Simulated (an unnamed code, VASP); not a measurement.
# Two plane-wave programs on SrTi2O4

```
Sr Ti O
1.0
    -2.98750    2.98750    2.39695
     2.98750   -2.98750    2.39695
     2.98750    2.98750   -2.39695
Sr Ti O
1 2 4
Direct
  0.00000 0.00000 0.00000
  0.75000 0.25000 0.50000
  0.25000 0.75000 0.50000
  0.30306 0.30306 0.60612
  0.69694 0.69694 0.39388
  0.30306 0.69694 0.00000
  0.69694 0.30306 0.00000
```

Change from the starting cell: species swapped into the ZrV2Ga4 type (I4/mmm, No. 139).

Alike in both runs: task relaxation of cell and atoms; functional PBE; k mesh 3 × 3 × 3; occupations gaussian, width 0.15 eV; collinear spin.

|  | VASP | unnamed code |
| --- | --- | --- |
| version | VASP 6.6.1 | unnamed code |
| potentials or method | VASP PAW PBE potentials, release 64 (Sr_sv, Ti_sv, O) | scalar-relativistic, plane waves, PAW |
| plane-wave cutoff (eV) | 600 | 420 |
| valence electrons in the cell | 58 | 58 |

VASP gave:

* gap on the k mesh at the Fermi level, each at its own relaxed structure (eV): none
* net moment per atom (μB): 0.00
* relaxed volume (Å³/atom): 11.57
* relaxed length of the cell vector where the two differ most in proportion (Å): 4.734

**Question.** What did the unnamed code give for the same quantities?

**Answer.** gap on the k mesh at the Fermi level, each at its own relaxed structure (eV): none; net moment per atom (μB): 0.00; relaxed volume (Å³/atom): 11.54; relaxed length of the cell vector where the two differ most in proportion (Å): 4.730.

A gap of «none» marks a metal or a gap that the smearing closes. The unnamed code's warnings: seeded moment not kept.

The k mesh is coarse, so the values compare programs but aren't converged.

How long it took:

- unnamed code: 14 s of wall time on 1 thread of an Intel Xeon 6975P-C (Granite Rapids), started by `dft run input.yaml --threads 1 --pin off --max-ram 2560MiB --backend cpu --events-out ev --progress --plain --runs-dir out`.

Each run was timed once on a host shared with other jobs, which can slow it. The unnamed code's time covers its whole relaxation, of 7 steps. The unnamed code was a development build. These times show the scale of the cost.
